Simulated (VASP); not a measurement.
SiRu:

```
CELL_PARAMETERS angstrom
2.91612 0.00000 0.00000
0.00000 2.91612 0.00000
0.00000 0.00000 2.91612
ATOMIC_POSITIONS crystal
Ru 0.00000 0.00000 0.00000
Si 0.50000 0.50000 0.50000
```

Program: VASP 6.6.1. Alike in all runs: task single point; cell as given.

Question: Order these runs on this cell by their pressure, lowest first.
A. level PBE; potentials or basis VASP PAW PBE potentials, release 64 (Ru_pv, Si); spin off; k mesh 9 × 9 × 9; cutoff (eV) 500; smearing fermi-dirac 0.05 eV
B. level LDA; potentials or basis VASP PAW LDA potentials, release 64 (Ru_pv, Si); spin non-collinear, zero start, SOC; k mesh 7 × 7 × 7; cutoff (eV) 500; smearing fermi-dirac 0.05 eV
C. level PBEsol; potentials or basis VASP PAW PBE potentials, release 64 (Ru_pv, Si); spin off; k mesh 6 × 6 × 6; cutoff (eV) 500; smearing fermi-dirac 0.05 eV
D. level r2SCAN+D3(BJ)+U; potentials or basis VASP PAW PBE potentials, release 64 (Ru_pv, Si); spin off; U Ru d U = 4.0 eV; k mesh 9 × 9 × 9; cutoff (eV) 550; smearing tetrahedron

Answer: D (-8.0 GPa), B (-4.4 GPa), C (-1.0 GPa), A (5.8 GPa).

Caveats: the PAW data sets were made with another functional, which shifts forces and pressure a little (some runs); U without spin polarisation on a metal has little footing (some runs); pairwise dispersion overbinds metals, which lowers pressure and volume (some runs); the U is typed as a test and isn't derived for this compound (some runs); tetrahedron occupations give inexact forces and stress in metals (some runs).

Wall-clock times with 2 atoms in the input: PBEsol single point, 3.6 s; PBE single point, 5 s; LDA single point with spin-orbit coupling, 29 s; r2SCAN+D3(BJ)+U single point, 68 s. They ran on one MPI rank of various AMD EPYC and Intel Xeon processors. Launch command of the longest: `mpirun -np 1 vasp_std > vasp.out`. Each time covers all that its run computed. The hosts were shared, so the times are rough.
